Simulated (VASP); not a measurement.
Wanted: the native input for a VASP 6.6.1 run.

```yaml
Task: single point
Functional: PBE
Potentials_or_basis: VASP PAW PBE potentials, release 64 (Sc_sv, Al, N)
Cutoff: 520 eV
k_mesh: 6 × 6 × 6
Occupations: gaussian, width 0.1 eV
Spin: no spin polarisation
Dipole_correction: no
Further_INCAR_settings: ALGO = Normal; EDIFF = 1e-06; NBANDS = 34
```

The structure of ScAlN2 lies in POSCAR:

```
ScAlN2
1.0
   -3.3743709458      0.0000000000      0.0000000000
    0.0000000000      6.0814819194      0.0246277672
    1.6871854729     -3.0626860505     -4.7227346363
Sc Al N
2 2 4
Direct
    0.0203158920      0.3430401025      0.0406317839
    0.7790013786      0.4409084523      0.5580027572
    0.5055653732      0.8525374976      0.0111307464
    0.2486029837      0.9180349995      0.4972059675
    0.7954321515      0.1042273875      0.5908643030
    0.2932748899      0.6554948185      0.5865497799
    0.5570463724      0.1997048239      0.1140927447
    0.0367609587      0.7220519182      0.0735219174
```

The input as run:

INCAR

```
PREC     = Accurate       # precision mode
ENCUT    = 520            # plane-wave cutoff, eV
EDIFF    = 1E-6           # SCF threshold, eV
ISMEAR   = 0              # smearing method
SIGMA    = 0.1            # smearing width, eV
LREAL    = False          # projectors in reciprocal space
LASPH    = True           # aspherical terms in the spheres
NELM     = 100            # most SCF steps
ALGO     = Normal         # electronic algorithm
ISIF     = 2              # what is computed and relaxed
LWAVE    = False          # write WAVECAR
LCHARG   = False          # write CHGCAR
GGA      = PE             # functional
NBANDS   = 34             # bands
```

KPOINTS

```
Automatic mesh
0
Gamma
  6 6 6
```

Potentials or basis: VASP PAW PBE potentials, release 64 (Sc_sv, Al, N).

Run with:

```sh
$ cat potpaw_PBE.64/Sc_sv/POTCAR potpaw_PBE.64/Al/POTCAR potpaw_PBE.64/N/POTCAR > POTCAR
$ mpirun -np 1 vasp_std > vasp.out
```

Results of the run:

The pressure is 0.5 GPa. The largest force is 0.076 eV/Å and the band gap on the k mesh is 2.18 eV (least direct gap 2.64 eV).

Run time: 5 min on 1 thread of AMD EPYC 7R43 64-Core Processor (Zen 3), on a shared host, peak memory 0.33 GiB.
